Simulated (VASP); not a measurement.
# B5W2 (F-43m) in VASP: a series of runs

B5W2 is run at these levels: PBE; tasks: single point, relaxation of cell and atoms.

Program: VASP 6.6.1. These are calculated values, not measurements. Logs are shortened: lines on timing, memory, paths and dates and some standing lists are left out, and cuts for length are marked.

### 1 The cell of the first run

The structure is cubic, space group F-43m (No. 216). Conventional cell: a = 6.771 Å, b = 6.771 Å, c = 6.771 Å, α = 90.00°, β = 90.00°, γ = 90.00°. B (site symmetry -43m) has 12 B at 2.89 Å and 8 W at 2.93 Å within 3.8 Å. Within 2.4 Å of B (site symmetry 3m) lie 3 B at 1.80 Å and 1 W at 1.83 Å. Within 2.4 Å of W (site symmetry -43m) lie 4 B at 1.83 Å. Within 3.6 Å of W (site symmetry -43m) lie 16 B at 2.77 to 2.93 Å and 6 W at 3.39 Å.

The cell was generated, and may not be a known phase.

### 2 Single point, PBE

The input, INCAR:

```
SYSTEM = B5W2
  PREC = Accurate
  ENCUT = 520
  EDIFF = 1E-7
  ISMEAR = 0
  SIGMA = 0.1
  LREAL = .FALSE.
  LASPH = .TRUE.
  NELM = 60
  ALGO = Normal
  ISIF = 2
  LWAVE = .FALSE.
  LCHARG = .FALSE.
  GGA = PE
  NBANDS = 30
```

The input, KPOINTS:

```
Automatic mesh
0
G
  4 4 4
  0 0 0
```

The input, POSCAR:

```
B5W2
1.0
    0.0000000000      3.3855256000      3.3855256000
    3.3855256000      0.0000000000      3.3855256000
    3.3855256000      3.3855256000      0.0000000000
B W
5 2
Direct
    0.5000000000      0.5000000000      0.5000000000
    0.0938353100      0.0938353100      0.0938353100
    0.0938353100      0.0938353100      0.7184940700
    0.0938353100      0.7184940700      0.0938353100
    0.7184940700      0.0938353100      0.0938353100
    0.2500000000      0.2500000000      0.2500000000
    0.7500000000      0.7500000000      0.7500000000
```

Potentials or basis: VASP PAW PBE potentials, release 64 (B, W_sv).

The run is started by

```console
cat potpaw_PBE.64/B/POTCAR potpaw_PBE.64/W_sv/POTCAR > POTCAR
mpirun -np 1 vasp_std > vasp.out
```

OUTCAR:

```text
SYSTEM = B5W2
   PREC = Accurate
   ENCUT = 520
   EDIFF = 1E-7
   ISMEAR = 0
   LREAL = .FALSE.
   LASPH = .TRUE.
   NELM = 60
   ISIF = 2
   GGA = PE

 ion  position               nearest neighbor table
   1  0.500  0.500  0.500-
   2  0.094  0.094  0.094-   3 1.80   4 1.80   5 1.80   6 1.83   7 2.77   7 2.77   7 2.77
   3  0.094  0.094  0.718-   2 1.80   4 1.80   5 1.80   6 1.83   7 2.77   7 2.77   7 2.77
   4  0.094  0.718  0.094-   2 1.80   3 1.80   5 1.80   6 1.83   7 2.77   7 2.77   7 2.77
   5  0.718  0.094  0.094-   2 1.80   3 1.80   4 1.80   6 1.83   7 2.77   7 2.77   7 2.77
   6  0.250  0.250  0.250-   2 1.83   3 1.83   4 1.83   5 1.83   7 3.39   7 3.39   7 3.39   7 3.39
                             7 3.39   7 3.39
   7  0.750  0.750  0.750-   4 2.77   5 2.77   3 2.77   5 2.77   3 2.77   4 2.77   2 2.77   2 2.77
                             2 2.77   3 2.77   4 2.77   5 2.77   6 3.39   6 3.39   6 3.39   6 3.39

  LATTYP: Found a face centered cubic cell.
 ALAT       =     6.7710512000

  Lattice vectors:

 A1 = (   0.0000000000,   3.3855256000,   3.3855256000)
 A2 = (   3.3855256000,   0.0000000000,   3.3855256000)
 A3 = (   3.3855256000,   3.3855256000,   0.0000000000)

Analysis of symmetry for initial positions (statically):
=====================================================================
 Subroutine PRICEL returns:
 Original cell was already a primitive cell.

 Routine SETGRP: Setting up the symmetry group for a
 face centered cubic supercell.

 Subroutine GETGRP returns: Found 24 space group operations
 (whereof 24 operations were pure point group operations)
 out of a pool of 48 trial point group operations.

The static configuration has the point symmetry T_d .

Analysis of symmetry for dynamics (positions and initial velocities):
=====================================================================
 Subroutine PRICEL returns:
 Original cell was already a primitive cell.

 Routine SETGRP: Setting up the symmetry group for a
 face centered cubic supercell.

 Subroutine GETGRP returns: Found 24 space group operations
 (whereof 24 operations were pure point group operations)
 out of a pool of 48 trial point group operations.

The dynamic configuration has the point symmetry T_d .

 Subroutine INISYM returns: Found 24 space group operations
 (whereof 24 operations are pure point group operations),
 and found     1 'primitive' translations

----------------------------------------------------------------------------------------

                                     Primitive cell

  volume of cell :      77.6083

  direct lattice vectors                    reciprocal lattice vectors
     0.000000000  3.385525600  3.385525600    -0.147687556  0.147687556  0.147687556
     3.385525600  0.000000000  3.385525600     0.147687556 -0.147687556  0.147687556
     3.385525600  3.385525600  0.000000000     0.147687556  0.147687556 -0.147687556

  length of vectors
     4.787856219  4.787856219  4.787856219     0.255802350  0.255802350  0.255802350

  position of ions in fractional coordinates (direct lattice)
     0.500000000  0.500000000  0.500000000
     0.093835310  0.093835310  0.093835310
     0.093835310  0.093835310  0.718494070
     0.093835310  0.718494070  0.093835310
     0.718494070  0.093835310  0.093835310
     0.250000000  0.250000000  0.250000000
     0.750000000  0.750000000  0.750000000

  ion indices of the primitive-cell ions
   primitive index   ion index
                 1           1
                 2           2
                 3           3
                 4           4
                 5           5
                 6           6
                 7           7

----------------------------------------------------------------------------------------

 KPOINTS: Automatic mesh

Automatic generation of k-mesh.
 Grid dimensions read from file:
 generate k-points for:    4    4    4

 Generating k-lattice:

  Cartesian coordinates                     Fractional coordinates (reciprocal lattice)
    -0.036921889  0.036921889  0.036921889     0.250000000  0.000000000  0.000000000
     0.036921889 -0.036921889  0.036921889     0.000000000  0.250000000  0.000000000
     0.036921889  0.036921889 -0.036921889     0.000000000  0.000000000  0.250000000

  Length of vectors
     0.063950587  0.063950587  0.063950587

  Shift w.r.t. Gamma in fractional coordinates (k-lattice)
     0.000000000  0.000000000  0.000000000

 Subroutine IBZKPT returns following result:
 ===========================================

 Found      8 irreducible k-points:

 Following reciprocal coordinates:
            Coordinates               Weight
  0.000000  0.000000  0.000000      1.000000
  0.250000  0.000000  0.000000      8.000000
  0.500000  0.000000  0.000000      4.000000
  0.250000  0.250000  0.000000      6.000000
  0.500000  0.250000  0.000000     24.000000
 -0.250000  0.250000  0.000000     12.000000
  0.500000  0.500000  0.000000      3.000000
 -0.250000  0.500000  0.250000      6.000000
   k-points           NKPTS =      8   k-points in BZ     NKDIM =      8   number of bands    NBANDS=     30
   number of dos      NEDOS =    301   number of ions     NIONS =      7
   total plane-waves  NPLWV =  46656
   dimension x,y,z NGX =    36 NGY =   36 NGZ =   36
   dimension x,y,z NGXF=    72 NGYF=   72 NGZF=   72
   ions per type =               5   2
   NGX,Y,Z   is equivalent  to a cutoff of  12.50, 12.50, 12.50 a.u.
   NGXF,Y,Z  is equivalent  to a cutoff of  25.00, 25.00, 25.00 a.u.
 SYSTEM =  B5W2
   PREC   = accura    normal or accurate (medium, high low for compatibility)
   ISTART =      0    job   : 0-new  1-cont  2-samecut
   ICHARG =      2    charge: 1-file 2-atom 10-const
   ISPIN  =      1    spin polarized calculation?
   LNONCOLLINEAR =      F non collinear calculations
   LSORBIT =      F    spin-orbit coupling
   LASPH  =      T    aspherical Exc in radial PAW
   ENCUT  =  520.0 eV  38.22 Ry    6.18 a.u.   8.90  8.90  8.90*2*pi/ulx,y,z
   NELM   =     60;   NELMIN=  2; NELMDL= -5     # of ELM steps
   EDIFF  = 0.1E-06   stopping-criterion for ELM
   LREAL  =      F    real-space projection
   EDIFFG = 0.1E-05   stopping-criterion for IOM
   NSW    =      0    number of steps for IOM
   IBRION =     -1    ionic relax: 0-MD 1-quasi-New 2-CG
   NFREE  =      0    steps in history (QN), initial steepest desc. (CG)
   ISIF   =      2    stress and relaxation
   ISYM   =      2    0-nonsym 1-usesym 2-fastsym
   POTIM  = 0.5000    time-step for ionic-motion
   TEBEG  =    0.0;   TEEND  =   0.0 temperature during run
   PSTRESS=    0.0 pullay stress
   NELECT =      43.0000    total number of electrons
   NUPDOWN=      -1.0000    fix difference up-down
   EMIN   =  10.00;   EMAX   =-10.00  energy-range for DOS
   EFERMI =   0.00;   METHOD = LEGACY
   ISMEAR =     0;   SIGMA  =   0.10  broadening in eV -4-tet -1-fermi 0-gaus
   EFERMI_NEDOS =   21; number of points for ismear=-14 and -15
   IALGO  =     38    algorithm
   IMIX   =      4    mixing-type and parameters
     AMIX     =   0.40;   BMIX     =  1.00
     AMIX_MAG =   1.60;   BMIX_MAG =  1.00
  volume/ion in A,a.u.               =      11.09        74.82
  Fermi-wavevector in a.u.,A,eV,Ry     =   1.344605  2.540936 24.598843  1.807964
  Thomas-Fermi vector in A             =   2.472586
   LORBIT       =      0    0 simple, 1 ext, 2 COOP (PROOUT), +10 PAW based schemes
   GGA     = PE    functional components
   LHFCALC =     F    Hartree Fock is set to
   AEXX    =    0.0000 exact exchange contribution
   IVDW    =     0    specifies the selected vdW correction
   LEPSILON=     F    determine dielectric tensor
   LRPA    =     F    only Hartree local field effects (RPA)
 non-spin polarized calculation
 Gauss-broadening in eV      SIGMA  =   0.10
  energy-cutoff  :      520.00
  volume of cell :       77.61
 maximum number of plane-waves:      2120
   NGX = 17   NGY = 17   NGZ = 17

 number of electron      42.9999995 magnetization

 Free energy of the ion-electron system (eV)
  ---------------------------------------------------
  ext. energy  EPLUGINS =         0.00000000
  ---------------------------------------------------
  free energy    TOTEN  =       -47.93531191 eV

  energy without entropy =      -47.90959467  energy(sigma->0) =      -47.92245329

 E-fermi :   7.5316     XC(G=0): -11.9478

 val. band max:        7.5192936951   @ k =  -0.2500   0.5000   0.2500
 cond. band min:       7.5702641811   @ k =   0.5000   0.2500   0.0000
 fundamental gap:      0.0509704860
 Fermi energy:         7.5315538418

 k-point     1 :       0.0000    0.0000    0.0000
  band No.  band energies     occupation
      1     -67.7897      2.00000
      2     -65.3907      2.00000
      3     -31.8581      2.00000
      4     -31.8581      2.00000
      5     -31.8581      2.00000
      6     -30.0660      2.00000
[... 22 lines left out ...]
     29      11.2119      0.00000
     30      11.2122      0.00000

 k-point     2 :       0.2500    0.0000    0.0000
  band No.  band energies     occupation
      1     -67.7897      2.00000
      2     -65.3907      2.00000
      3     -31.8590      2.00000
      4     -31.8579      2.00000
      5     -31.8579      2.00000
      6     -30.0688      2.00000
[... 22 lines left out ...]
     29      11.4219      0.00000
     30      11.4219      0.00000

 k-point     3 :       0.5000    0.0000    0.0000
  band No.  band energies     occupation
      1     -67.7897      2.00000
      2     -65.3907      2.00000
      3     -31.8599      2.00000
      4     -31.8576      2.00000
      5     -31.8576      2.00000
      6     -30.0716      2.00000
[... 22 lines left out ...]
     29      11.3940      0.00000
     30      11.8846      0.00000

 k-point     4 :       0.2500    0.2500    0.0000
  band No.  band energies     occupation
      1     -67.7897      2.00000
      2     -65.3907      2.00000
      3     -31.8590      2.00000
      4     -31.8590      2.00000
      5     -31.8585      2.00000
      6     -30.0694      2.00000
[... 22 lines left out ...]
     29      10.7178      0.00000
     30      11.9596      0.00000

 k-point     5 :       0.5000    0.2500    0.0000
  band No.  band energies     occupation
      1     -67.7897      2.00000
      2     -65.3907      2.00000
      3     -31.8606      2.00000
      4     -31.8592      2.00000
      5     -31.8587      2.00000
      6     -30.0696      2.00000
[... 22 lines left out ...]
     29      10.8528      0.00000
     30      11.8378      0.00000

 k-point     6 :      -0.2500    0.2500    0.0000
  band No.  band energies     occupation
      1     -67.7897      2.00000
      2     -65.3907      2.00000
      3     -31.8600      2.00000
      4     -31.8591      2.00000
      5     -31.8576      2.00000
      6     -30.0705      2.00000
[... 22 lines left out ...]
     29      11.3362      0.00000
     30      12.2394      0.00000

 k-point     7 :       0.5000    0.5000    0.0000
  band No.  band energies     occupation
      1     -67.7897      2.00000
      2     -65.3907      2.00000
      3     -31.8622      2.00000
      4     -31.8599      2.00000
      5     -31.8599      2.00000
      6     -30.0683      2.00000
[... 22 lines left out ...]
     29      10.0768      0.00000
     30      12.2053      0.00000

 k-point     8 :      -0.2500    0.5000    0.2500
  band No.  band energies     occupation
      1     -67.7897      2.00000
      2     -65.3907      2.00000
      3     -31.8612      2.00000
      4     -31.8609      2.00000
      5     -31.8583      2.00000
      6     -30.0693      2.00000
[... 22 lines left out ...]
     29      10.5927      0.00000
     30      10.9139      0.00000

------------------------ aborting loop because EDIFF is reached ----------------------------------------

  FORCE on cell =-STRESS in cart. coord.  units (eV):
  Direction    XX          YY          ZZ          XY          YZ          ZX
  --------------------------------------------------------------------------------------
  -------------------------------------------------------------------------------------
  Total        6.3085497      6.3085497      6.3085497      0.0000000      0.0000000     -0.0000000
  in kB      130.2362272    130.2362272    130.2362272      0.0000000      0.0000000     -0.0000000
  external PRESSURE =     130.2362272 kB  Pullay stress =       0.0000000 kB

 VOLUME and BASIS-vectors are now :
 -----------------------------------------------------------------------------
  energy-cutoff  :      520.00
  volume of cell :       77.61
      direct lattice vectors                 reciprocal lattice vectors
     0.000000000  3.385525600  3.385525600    -0.147687556  0.147687556  0.147687556
     3.385525600  0.000000000  3.385525600     0.147687556 -0.147687556  0.147687556
     3.385525600  3.385525600  0.000000000     0.147687556  0.147687556 -0.147687556

 POSITION                                       TOTAL-FORCE (eV/Angst)
 -----------------------------------------------------------------------------------
      3.38553      3.38553      3.38553        -0.000000     -0.000000     -0.000000
      0.63536      0.63536      0.63536        -4.186888     -4.186888     -4.186888
      2.75016      2.75016      0.63536         4.186888      4.186888     -4.186888
      2.75016      0.63536      2.75016         4.186888     -4.186888      4.186888
      0.63536      2.75016      2.75016        -4.186888      4.186888      4.186888
      1.69276      1.69276      1.69276        -0.000000     -0.000000     -0.000000
      5.07829      5.07829      5.07829        -0.000000     -0.000000     -0.000000
 -----------------------------------------------------------------------------------
    total drift:                                0.000001      0.000001      0.000001

  FREE ENERGIE OF THE ION-ELECTRON SYSTEM (eV)
  ---------------------------------------------------
  free  energy   TOTEN  =       -47.9353119077 eV

  energy  without entropy=      -47.9095946717  energy(sigma->0) =      -47.92245329
```

Wall time 18 s (1 thread of Intel Xeon Platinum 8488C (Sapphire Rapids), shared host); peak memory 0.2 GiB.

Results:

```
Free energy            : -47.9353 eV
Pressure               : 13.0 GPa
Largest force          : 7.252 eV/Å
Band gap on the k mesh : zero (an odd number of electrons rules out a gap without spin polarisation)
```

Forces in eV/Å, atoms in the order of the input:
```
B    0.000  0.000  0.000
B   -4.187 -4.187 -4.187
B    4.187  4.187 -4.187
B    4.187 -4.187  4.187
B   -4.187  4.187  4.187
W    0.000  0.000  0.000
W    0.000  0.000  0.000
```

Caveat: the k points lie up to 0.40 Å⁻¹ apart, too coarse for converged energies and pressures of a metal; spin-orbit coupling is left out, which moves the levels of the heavy elements; an odd number of electrons without spin polarisation forces a metal; a magnetic or distorted state may lie lower.

(Continued in part 2 of 2.)

The gap in the log of VASP goes by the Fermi energy; the results here count the filled bands.